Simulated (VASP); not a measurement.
A run of VASP 6.6.1:

The input INCAR:

```
SYSTEM = Ir
PREC = Accurate ; ENCUT = 500
EDIFF = 1E-6 ; ISMEAR = -1
SIGMA = 0.1 ; LREAL = .False.
LASPH = .True. ; NELM = 120
ALGO = Normal ; ISIF = 2
LWAVE = .False. ; LCHARG = .True.
LELF = .True. ; LVHAR = .True.
NBANDS = 10 ; GGA_COMPAT = .False.
```

The input KPOINTS:

```
regular mesh
0
Gamma
  23 23 23
  0 0 0
```

POSCAR

```
Ir
1.0
    0.0000000000      1.9311758118      1.9311758118
    1.9311758118      0.0000000000      1.9311758118
    1.9311758118      1.9311758118      0.0000000000
Ir
1
Direct
    0.0000000000      0.0000000000      0.0000000000
```

Potentials or basis: VASP PAW LDA potentials, release 64 (Ir).

The run is started by

```bash
$ cat potpaw_LDA.64/Ir/POTCAR > POTCAR
$ mpirun -np 1 vasp_std > vasp.out
```

Hardware: 1 thread of Intel(R) Xeon(R) Processor (Emerald Rapids), with other jobs on the host.

Question: Estimate the wall time of this run.

Answer: Wall time 24 s on 1 thread of Intel(R) Xeon(R) Processor (Emerald Rapids) (shared host), peak memory 0.17 GiB. Counts: scf iterations 11, k points 364.
